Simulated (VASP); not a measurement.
A run of VASP 6.6.1 is set up as follows.

INCAR

```
SYSTEM = MoSeS
ALGO = Normal
DIPOL = 0.5 0.5 0.369
EDIFF = 1E-6
ENCUT = 400
GGA = PS
GGA_COMPAT = .FALSE.
IDIPOL = 3
ISIF = 2
ISMEAR = 0
LASPH = .TRUE.
LCHARG = .TRUE.
LDIPOL = .TRUE.
LELF = .TRUE.
LREAL = .FALSE.
LVACPOTAV = .TRUE.
LVHAR = .TRUE.
LWAVE = .FALSE.
NBANDS = 20
NELM = 120
NELMDL = -8
PREC = Accurate
SIGMA = 0.04
```

Contents of KPOINTS:

```
k-points
0
G
  12 12 1
  0 0 0
```

POSCAR

```
MoSeS
1.0
    3.2348856628      0.0000000000      0.0000000000
   -1.6174428314      2.8014931623      0.0000000000
    0.0000000000      0.0000000000     24.6000000000
S Mo Se
1 1 1
Direct
    0.6666666667      0.3333333333      0.3044578984
    0.3333333333      0.6666666667      0.3663861460
    0.6666666667      0.3333333333      0.4351433255
```

Potentials or basis: VASP PAW PBE potentials, release 64 (S, Mo_sv, Se).

Command:

```bash
$ cat potpaw_PBE.64/S/POTCAR potpaw_PBE.64/Mo_sv/POTCAR potpaw_PBE.64/Se/POTCAR > POTCAR
$ mpirun -np 1 vasp_std > vasp.out
```

Problem. Estimate the band gap on the k mesh.

Solution. 1.60 eV.

Problem. Estimate the largest force.

Solution. 0.163 eV/Å.

Forces on the atoms (eV/Å):
```
S    0.000  0.000  0.163
Mo   0.000  0.000 -0.105
Se   0.000  0.000 -0.058
```

Caveat: the PAW data sets were made with another functional, which shifts forces and pressure a little.

Run time: the PBEsol single point behind this (3 atoms in its input) took 1.7 min of wall time on one MPI rank of Intel Xeon 8259CL. The host was shared, so the time is rough.
